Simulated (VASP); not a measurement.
# InAs: single point with PBE+D3(BJ)

InAs, a slab with vacuum:

```xyz
2
Lattice="4.4293 0.0000 0.0000 -2.2147 3.8359 0.0000 0.0000 0.0000 28.0000" Properties=species:S:1:pos:R:3 pbc="T T T"
In    0.0000    2.5573   14.2610
As    2.2147    1.2786   13.7390
```

* Program: VASP 6.6.1
* Task: single point
* Functional: PBE
* Dispersion: D3(BJ)
* Potentials or basis: VASP PAW PBE potentials, release 64 (In_d, As)
* Cutoff: 400 eV
* k mesh: 12 × 12 × 1
* Occupations: gaussian, width 0.01 eV
* Spin: no spin polarisation

```
Largest force              : 0.177 eV/Å
Band gap on the k mesh     : 0.23 eV (least direct gap 0.53 eV)
Dispersion energy per atom : -0.127 eV
```

Forces in eV/Å, atoms in the order of the input:
```
In   0.000  0.000  0.177
As   0.000  0.000 -0.177
```

Levels at points of the mesh, in eV from the valence-band top:
```csv
k point,band 7,band 8,band 9,band 10,band 11,band 12
"(0.00, 0.00, 0.00)",-2.07,-0.30,-0.30,0.23,3.44,4.68
"(0.50, 0.00, 0.00)",-5.12,-1.47,-0.37,1.68,2.50,5.90
```

It took 3 min on 1 thread of Intel Xeon 8481C (shared host), peak memory 0.49 GiB.

Caveat: semilocal functionals underestimate gaps, and a narrow one can read as zero; spin-orbit coupling is left out, which moves the levels of the heavy elements.
